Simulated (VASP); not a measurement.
# HfO2 (Fm-3m) in VASP: notebook

HfO2 is run at these levels: PBE; tasks: vibrations by perturbation theory.

Program: VASP 6.6.1. These are calculated values, not measurements. Logs are shortened: lines on timing, memory, paths and dates and some standing lists are left out, and cuts for length are marked.

## 1. The cell of the first run

It takes space group Fm-3m (No. 225, cubic). The conventional cell has a = 5.097 Å, b = 5.097 Å, c = 5.097 Å, α = 90.00°, β = 90.00°, γ = 90.00°. Within 2.9 Å of Hf (site symmetry m-3m) lie 8 O at 2.21 Å. O (site symmetry -43m) has 4 Hf at 2.21 Å and 6 O at 2.55 Å within 2.9 Å.

## 2. Vibrations by perturbation theory, PBE

File INCAR:

```
SYSTEM = HfO2
ALGO = Normal
EDIFF = 1E-8
ENCUT = 520
GGA = PE
IBRION = 8
ISIF = 2
ISMEAR = 0
LASPH = .TRUE.
LCHARG = .FALSE.
LEPSILON = .TRUE.
LREAL = .FALSE.
LWAVE = .FALSE.
NBANDS = 18
NELM = 60
NSW = 1
PREC = Accurate
SIGMA = 0.01
```

File KPOINTS:

```
k-points
0
G
  6 6 6
  0 0 0
```

File POSCAR:

```
HfO2
1.0
    0.0000000000      2.5485000000      2.5485000000
    2.5485000000      0.0000000000      2.5485000000
    2.5485000000      2.5485000000      0.0000000000
Hf O
1 2
Direct
    0.0000000000      0.0000000000      0.0000000000
    0.2500000000      0.2500000000      0.2500000000
    0.7500000000      0.7500000000      0.7500000000
```

Potentials or basis: VASP PAW PBE potentials, release 64 (Hf_pv, O).

Command:

```sh
$ cat potpaw_PBE.64/Hf_pv/POTCAR potpaw_PBE.64/O/POTCAR > POTCAR
$ mpirun -np 1 vasp_std > vasp.out
```

OUTCAR:

```text
SYSTEM = HfO2
   EDIFF = 1E-8
   ENCUT = 520
   GGA = PE
   IBRION = 8
   ISIF = 2
   ISMEAR = 0
   LASPH = .TRUE.
   LEPSILON = .TRUE.
   LREAL = .FALSE.
   NELM = 60
   NSW = 1
   PREC = Accurate

 ion  position               nearest neighbor table
   1  0.000  0.000  0.000-   3 2.21   3 2.21   3 2.21   2 2.21   2 2.21   2 2.21   3 2.21   2 2.21

   2  0.250  0.250  0.250-   1 2.21   1 2.21   1 2.21   1 2.21
   3  0.750  0.750  0.750-   1 2.21   1 2.21   1 2.21   1 2.21

  LATTYP: Found a face centered cubic cell.
 ALAT       =     5.0970000000

  Lattice vectors:

 A1 = (   0.0000000000,   2.5485000000,   2.5485000000)
 A2 = (   2.5485000000,   0.0000000000,   2.5485000000)
 A3 = (   2.5485000000,   2.5485000000,   0.0000000000)

Analysis of symmetry for initial positions (statically):
=====================================================================
 Subroutine PRICEL returns:
 Original cell was already a primitive cell.

 Routine SETGRP: Setting up the symmetry group for a
 face centered cubic supercell.

 Subroutine GETGRP returns: Found 48 space group operations
 (whereof 48 operations were pure point group operations)
 out of a pool of 48 trial point group operations.

The static configuration has the point symmetry O_h .

Analysis of symmetry for dynamics (positions and initial velocities):
=====================================================================
 Subroutine PRICEL returns:
 Original cell was already a primitive cell.

 Routine SETGRP: Setting up the symmetry group for a
 face centered cubic supercell.

 Subroutine GETGRP returns: Found 48 space group operations
 (whereof 48 operations were pure point group operations)
 out of a pool of 48 trial point group operations.

The dynamic configuration has the point symmetry O_h .

 Subroutine INISYM returns: Found 48 space group operations
 (whereof 48 operations are pure point group operations),
 and found     1 'primitive' translations

----------------------------------------------------------------------------------------

                                     Primitive cell

  volume of cell :      33.1043

  direct lattice vectors                    reciprocal lattice vectors
     0.000000000  2.548500000  2.548500000    -0.196193840  0.196193840  0.196193840
     2.548500000  0.000000000  2.548500000     0.196193840 -0.196193840  0.196193840
     2.548500000  2.548500000  0.000000000     0.196193840  0.196193840 -0.196193840

  length of vectors
     3.604123264  3.604123264  3.604123264     0.339817698  0.339817698  0.339817698

  position of ions in fractional coordinates (direct lattice)
     0.000000000  0.000000000  0.000000000
     0.250000000  0.250000000  0.250000000
     0.750000000  0.750000000  0.750000000

  ion indices of the primitive-cell ions
   primitive index   ion index
                 1           1
                 2           2
                 3           3

----------------------------------------------------------------------------------------

 KPOINTS: k-points

Automatic generation of k-mesh.
 Grid dimensions read from file:
 generate k-points for:    6    6    6

 Generating k-lattice:

  Cartesian coordinates                     Fractional coordinates (reciprocal lattice)
    -0.032698973  0.032698973  0.032698973     0.166666667  0.000000000  0.000000000
     0.032698973 -0.032698973  0.032698973     0.000000000  0.166666667  0.000000000
     0.032698973  0.032698973 -0.032698973     0.000000000  0.000000000  0.166666667

  Length of vectors
     0.056636283  0.056636283  0.056636283

  Shift w.r.t. Gamma in fractional coordinates (k-lattice)
     0.000000000  0.000000000  0.000000000

 Subroutine IBZKPT returns following result:
[... 447 lines left out ...]
 -----------------------------------------------------------------------------------
    total drift:                                0.000000      0.000000      0.000000

  FREE ENERGIE OF THE ION-ELECTRON SYSTEM (eV)
  ---------------------------------------------------
  free  energy   TOTEN  =       -30.2435201936 eV

  energy  without entropy=      -30.2435201936  energy(sigma->0) =      -30.24352019

 HEAD OF MICROSCOPIC STATIC DIELECTRIC TENSOR (INDEPENDENT PARTICLE, excluding Hartree and local field effects)
 ------------------------------------------------------
           5.387288     0.000000    -0.000000
          -0.000000     5.387288     0.000000
          -0.000000     0.000000     5.387288
 ------------------------------------------------------

 Free energy of the ion-electron system (eV)
  ---------------------------------------------------
  ---------------------------------------------------
  free energy    TOTEN  =        -0.41770977 eV

  energy without entropy =       -0.41770977

------------------------ aborting loop because EDIFF is reached ----------------------------------------

--------------------------------------- Ionic step        2  -------------------------------------------

------------------------ aborting loop because EDIFF is reached ----------------------------------------

--------------------------------------- Ionic step        3  -------------------------------------------

------------------------ aborting loop because EDIFF is reached ----------------------------------------

 PIEZOELECTRIC TENSOR FIELD DIRECTION 3  (e Angst)
 -----------------------------------------------------------------------------
     0.00009  0.00000  0.00000           ( -0.00001  0.00000  0.00000)
     0.00000  0.00009 -0.00000           (  0.00000 -0.00001  0.00000)
     0.00000  0.00000 -0.00058           (  0.00000  0.00000 -0.00000)

 PIEZOELECTRIC TENSOR FIELD DIRECTION 3  (C/m^2)
 -----------------------------------------------------------------------------
     0.00004  0.00000  0.00000
     0.00000  0.00004 -0.00000
     0.00000  0.00000 -0.00028

--------------------------------------- Ionic step        4  -------------------------------------------

------------------------ aborting loop because EDIFF is reached ----------------------------------------

[... ionic steps 5 to 6 ...]

--------------------------------------- Ionic step        7  -------------------------------------------

 Free energy of the ion-electron system (eV)
  ---------------------------------------------------
  ---------------------------------------------------
  free energy    TOTEN  =        -0.36826492 eV

  energy without entropy =       -0.36826492

------------------------ aborting loop because EDIFF is reached ----------------------------------------

 INTERNAL STRAIN TENSOR  FOR ION    2  DIRECTION 1   (eV/Angst):
 -----------------------------------------------------------------------------
    -0.00049  0.00000  0.00000
     0.00000  0.00042 -6.08189
     0.00000 -6.08189  0.00042

 MACROSCOPIC STATIC DIELECTRIC TENSOR (including local field effects in DFT)
 ------------------------------------------------------
           5.264575     0.000000     0.000000
          -0.000000     5.264575     0.000000
           0.000000     0.000000     5.264575
 ------------------------------------------------------

 PIEZOELECTRIC TENSOR (including local field effects)  for field in x, y, z        (e  Angst)
          XX          YY          ZZ          XY          YZ          ZX
  --------------------------------------------------------------------------------
  x     0.00000     0.00000     0.00000     0.00000     0.00000     0.00000
  y     0.00000     0.00000     0.00000     0.00000     0.00000     0.00000
  z     0.00000     0.00000     0.00000     0.00000     0.00000     0.00000

 PIEZOELECTRIC TENSOR (including local field effects)  for field in x, y, z        (C/m^2)
          XX          YY          ZZ          XY          YZ          ZX
  --------------------------------------------------------------------------------
  x     0.00000     0.00000     0.00000     0.00000     0.00000     0.00000
  y     0.00000     0.00000     0.00000     0.00000     0.00000     0.00000
  z     0.00000     0.00000     0.00000     0.00000     0.00000     0.00000

 BORN EFFECTIVE CHARGES (including local field effects) (in |e|, cummulative output)
 ---------------------------------------------------------------------------------
 ion    1
    1     5.51202     0.00000     0.00000
    2     0.00000     5.51202     0.00000
    3     0.00000     0.00000     5.51202
 ion    2
    1    -2.75601     0.00000     0.00000
    2     0.00000    -2.75601     0.00000
    3     0.00000     0.00000    -2.75601
 ion    3
    1    -2.75601     0.00000     0.00000
    2     0.00000    -2.75601     0.00000
    3     0.00000     0.00000    -2.75601

 INTERNAL STRAIN TENSOR FOR ION    3 for displacements in x,y,z  (eV/Angst):
          X           Y           Z          XY          YZ          ZX
  --------------------------------------------------------------------------------
  x     0.00000     0.00000     0.00000     0.00000     6.08189     0.00000
  y     0.00000     0.00000     0.00000     0.00000     0.00000     6.08189
  z     0.00000     0.00000     0.00000     6.08189     0.00000     0.00000

 SECOND DERIVATIVES (NOT SYMMETRIZED)
 ------------------------------------
               1X          1Y          1Z          2X          2Y          2Z          3X          3Y          3Z
  1X    -4.371796    0.000000    0.000000    2.185898    0.000000    0.000000    2.185898    0.000000    0.000000
  1Y     0.000000   -4.371796    0.000000    0.000000    2.185898    0.000000    0.000000    2.185898    0.000000
  1Z     0.000000    0.000000   -4.371796    0.000000    0.000000    2.185898    0.000000    0.000000    2.185898
  2X     2.174590    0.000000   -0.000000  -10.296160    0.000000    0.000000    8.121570    0.000000    0.000000
  2Y     0.000000    2.174590    0.000000    0.000000  -10.296160    0.000000    0.000000    8.121570    0.000000
  2Z    -0.000000    0.000000    2.174590    0.000000    0.000000  -10.296160    0.000000    0.000000    8.121570
  3X     2.174590    0.000000   -0.000000    8.121570    0.000000    0.000000  -10.296160    0.000000    0.000000
  3Y     0.000000    2.174590    0.000000    0.000000    8.121570    0.000000    0.000000  -10.296160    0.000000
  3Z    -0.000000    0.000000    2.174590    0.000000    0.000000    8.121570    0.000000    0.000000  -10.296160

 Eigenvectors and eigenvalues of the dynamical matrix
 ----------------------------------------------------

   1 f  =   16.772924 THz   105.387392 2PiTHz  559.484536 cm-1    69.367210 meV
             X         Y         Z           dx          dy          dz
      0.000000  0.000000  0.000000     0.000000    0.000000    0.000000
      1.274250  1.274250  1.274250     0.699500    0.103440    0.000000
      3.822750  3.822750  3.822750    -0.699500   -0.103440   -0.000000
[... 43 lines left out ...]
   9 f/i=    0.005840 THz     0.036695 2PiTHz    0.194808 cm-1     0.024153 meV
             X         Y         Z           dx          dy          dz
      0.000000  0.000000  0.000000    -0.867083   -0.191722   -0.242307
      1.274250  1.274250  1.274250    -0.260280   -0.057551   -0.072735
      3.822750  3.822750  3.822750    -0.260280   -0.057551   -0.072735

--------------------------------------------------------------------------------------------------------

 MACROSCOPIC STATIC DIELECTRIC TENSOR IONIC CONTRIBUTION
 ------------------------------------------------------
          38.053301    -0.000000     0.000000
          -0.000000    38.053301    -0.000000
           0.000000    -0.000000    38.053301
 ------------------------------------------------------

 ELASTIC MODULI CONTR FROM IONIC RELAXATION (kBar)
 Direction    XX          YY          ZZ          XY          YZ          ZX
 --------------------------------------------------------------------------------
 XX          -0.0000     -0.0000     -0.0000     -0.0000      0.0000     -0.0000
 YY          -0.0000     -0.0000     -0.0000     -0.0000     -0.0000      0.0000
 ZZ          -0.0000     -0.0000     -0.0000     -0.0000     -0.0000     -0.0000
 XY          -0.0000     -0.0000     -0.0000   -194.4008     -0.0000     -0.0000
 YZ           0.0000     -0.0000     -0.0000     -0.0000   -194.4008      0.0000
 ZX          -0.0000      0.0000     -0.0000     -0.0000      0.0000   -194.4008
 --------------------------------------------------------------------------------

 PIEZOELECTRIC TENSOR IONIC CONTR  for field in x, y, z        (C/m^2)
          XX          YY          ZZ          XY          YZ          ZX
  --------------------------------------------------------------------------------
  x     0.00000    -0.00000     0.00000     0.00000    -0.00000     0.00000
  y     0.00000    -0.00000     0.00000     0.00000    -0.00000     0.00000
  z     0.00000    -0.00000    -0.00000     0.00000    -0.00000     0.00000
```

Wall time 3.1 min (1 thread of Intel Xeon Platinum 8375C at 2.90GHz (Ice Lake), shared host); peak memory 0.24 GiB.

What came out:

```yaml
Electronic_dielectric_tensor_diagonal: 5.26
Born_charges_mean_of_the_diagonal: Hf +5.51; O -2.76 e
Highest_phonon_frequency_at_Γ_LO-TO_splitting_left_out: 559 cm⁻¹
```

Phonon frequencies in cm⁻¹ (negative: imaginary):
| q point | frequencies |
| --- | --- |
| (0.000, 0.000, 0.000) | 0 0 0 209 209 209 559 559 559 |

Electronic dielectric tensor:
```
5.26 0.00 0.00
0.00 5.26 0.00
0.00 0.00 5.26
```

Born effective charge tensors (e):
atom 1, Hf
```
5.51 0.00 0.00
0.00 5.51 0.00
0.00 0.00 5.51
```
atom 2, O
```
-2.76  0.00  0.00
 0.00 -2.76  0.00
 0.00  0.00 -2.76
```
atom 3, O
```
-2.76  0.00  0.00
 0.00 -2.76  0.00
 0.00  0.00 -2.76
```

Caveat: the cell wasn't relaxed at this level first, which shifts response properties; spin-orbit coupling is left out, which moves the levels of the heavy elements.

## 3. Vibrations by perturbation theory, PBE

File INCAR:

```
  PREC = Accurate
  ENCUT = 520
  EDIFF = 1E-8
  ISMEAR = 0
  SIGMA = 0.01
  LREAL = False
  LASPH = True
  NELM = 100
  ALGO = Normal
  ISIF = 2
  LWAVE = False
  LCHARG = False
  GGA = PE
  IBRION = 8
  NSW = 1
  LEPSILON = True
```

File KPOINTS:

```
Automatic mesh
0
Gamma
  8 8 8
```

POSCAR is that of step 2.

Potentials or basis: VASP PAW PBE potentials, release 64 (Hf_pv, O).

Command:

```sh
$ cat potpaw_PBE.64/Hf_pv/POTCAR potpaw_PBE.64/O/POTCAR > POTCAR
$ mpirun -np 1 vasp_std > vasp.out
```

OUTCAR:

```text
PREC = Accurate
   ENCUT = 520
   EDIFF = 1E-8
   ISMEAR = 0
   LREAL = False
   LASPH = True
   NELM = 100
   ISIF = 2
   GGA = PE
   IBRION = 8
   NSW = 1
   LEPSILON = True

 ion  position               nearest neighbor table
   1  0.000  0.000  0.000-   3 2.21   3 2.21   3 2.21   2 2.21   2 2.21   2 2.21   3 2.21   2 2.21

   2  0.250  0.250  0.250-   1 2.21   1 2.21   1 2.21   1 2.21
   3  0.750  0.750  0.750-   1 2.21   1 2.21   1 2.21   1 2.21

  LATTYP: Found a face centered cubic cell.
[... 817 lines left out ...]
             X         Y         Z           dx          dy          dz
      0.000000  0.000000  0.000000    -0.201415   -0.897128   -0.042988
      1.274250  1.274250  1.274250    -0.060472   -0.269349   -0.012906
      3.822750  3.822750  3.822750    -0.060472   -0.269349   -0.012906

--------------------------------------------------------------------------------------------------------

 MACROSCOPIC STATIC DIELECTRIC TENSOR IONIC CONTRIBUTION
 ------------------------------------------------------
          38.047926     0.000000     0.000000
           0.000000    38.047926    -0.000000
           0.000000    -0.000000    38.047926
 ------------------------------------------------------

 ELASTIC MODULI CONTR FROM IONIC RELAXATION (kBar)
 Direction    XX          YY          ZZ          XY          YZ          ZX
 --------------------------------------------------------------------------------
 XX           0.0000      0.0000      0.0000      0.0000      0.0000      0.0000
 YY           0.0000      0.0000      0.0000      0.0000      0.0000      0.0000
 ZZ           0.0000      0.0000      0.0000      0.0000      0.0000      0.0000
 XY           0.0000      0.0000      0.0000   -194.5985     -0.0000      0.0000
 YZ           0.0000      0.0000      0.0000     -0.0000   -194.5985      0.0000
 ZX           0.0000      0.0000      0.0000      0.0000      0.0000   -194.5985
 --------------------------------------------------------------------------------

 PIEZOELECTRIC TENSOR IONIC CONTR  for field in x, y, z        (C/m^2)
          XX          YY          ZZ          XY          YZ          ZX
  --------------------------------------------------------------------------------
  x     0.00000     0.00000     0.00000    -0.00000     0.00000     0.00000
  y     0.00000     0.00000     0.00000     0.00000     0.00000     0.00000
  z     0.00000     0.00000     0.00000    -0.00000    -0.00000    -0.00000
```

stdout:

```text
POSCAR found type information on POSCAR HfO
 POSCAR found :  2 types and       3 ions
 scaLAPACK will be used
 LDA part: xc-table for (Slater+PW92), standard interpolation
 POSCAR, INCAR and KPOINTS ok, starting setup
 FFT: planning ... GRIDC
 FFT: planning ... GRID_SOFT
 FFT: planning ... GRID
 WAVECAR not read
 entering main loop
[... 23 lines left out ...]
  Direction:   3
 dielectric tensor                  component  3 :     0.004     0.034     5.262
 Linear response DOF=           2
 Linear response progress:
 first order change of Fermi-energy  -0.55545E-04
 force on displaced ion       1 direction 1 :  -4.372   0.000   0.000
 Born effective charge ion    1 direction 1 :   5.511   0.000   0.000
 Linear response progress:
 first order change of Fermi-energy   0.94736E+00
 force on displaced ion       2 direction 1 : -10.289  -0.000  -0.000
 Born effective charge ion    2 direction 1 :  -2.756   0.000   0.000
 Born effective charges drift removed
 Linear response finished
```

Run time: 4.3 min. Hardware: 1 thread of Intel Xeon Platinum 8375C at 2.90GHz (Ice Lake), shared host; peak memory 0.29 GiB.

Results:

```
Electronic dielectric tensor (diagonal)                 : 5.26
Born charges (mean of the diagonal)                     : Hf +5.51; O -2.76 e
Highest phonon frequency at Γ, LO-TO splitting left out : 559 cm⁻¹
```

Phonon frequencies in cm⁻¹ (negative: imaginary):
| q point | frequencies |
| --- | --- |
| (0.000, 0.000, 0.000) | 0 0 0 209 209 209 559 559 559 |

Electronic dielectric tensor:
```
5.26 0.00 0.00
0.00 5.26 0.00
0.00 0.00 5.26
```

Born effective charge tensors (e):
atom 1, Hf
```
5.51 0.00 0.00
0.00 5.51 0.00
0.00 0.00 5.51
```
atom 2, O
```
-2.76  0.00  0.00
 0.00 -2.76  0.00
 0.00  0.00 -2.76
```
atom 3, O
```
-2.76  0.00  0.00
 0.00 -2.76  0.00
 0.00  0.00 -2.76
```

Caveat: the cell wasn't relaxed at this level first, which shifts response properties; spin-orbit coupling is left out, which moves the levels of the heavy elements.
